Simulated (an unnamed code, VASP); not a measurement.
## Two plane-wave programs on MnI3

```
Mn I
1.0
     5.74930    0.00000    0.00000
     0.00000    5.74930    0.00000
     0.00000    0.00000    5.74930
Mn I
1 3
Direct
  0.00000 0.00000 0.00000
  0.50000 0.00000 0.00000
  0.00000 0.00000 0.50000
  0.00000 0.50000 0.00000
```

Alike in both runs: task single point; functional PBE; k mesh 3 × 3 × 3; occupations gaussian, width 0.05 eV; collinear spin; Hubbard terms Mn d U = 3.9 eV.

```csv
,VASP,unnamed code
version,VASP 6.6.1,unnamed code
potentials or method,"VASP PAW PBE potentials, release 64 (Mn_pv, I)","scalar-relativistic, plane waves, PAW"
plane-wave cutoff (eV),500,420
valence electrons in the cell,34,66
```

The unnamed code gave:

```
gap on the k mesh at the Fermi level (eV)                     : none
pressure (GPa)                                                : 0.1
net moment per atom (μB)                                      : 1.00
size of the moment on the site where the two differ most (μB) : 4.59
```

**Question.** Estimate VASP's values.

**Answer.** gap on the k mesh at the Fermi level (eV): none; pressure (GPa): -0.1; net moment per atom (μB): 1.00; size of the moment on the site where the two differ most (μB): 4.54.

Site moments also hang on the region over which each program counts them. The programs project onto different local orbitals, so the same U acts differently, and such runs can settle in different states. A gap of «none» marks a metal or a gap that the smearing closes. VASP's potentials hold 34 valence electrons a cell and the unnamed code's 66, so a difference there can come from the potentials and not from the codes. The unnamed code's warnings: filled band counts differ across k points.

The k mesh is coarse, so the values compare programs but aren't converged. Neither program's run includes spin-orbit coupling.

Time and hardware:

- unnamed code: 4.7 s of wall time on 2 threads of an Arm Neoverse V2, started by `dft run input.yaml --threads 2 --pin off --max-ram 2662MiB --backend cpu --events-out ev --progress --plain --runs-dir out`.

Each run was timed once on a host shared with other jobs, which can slow it. A run may also have computed things that aren't shown. The unnamed code was a development build.
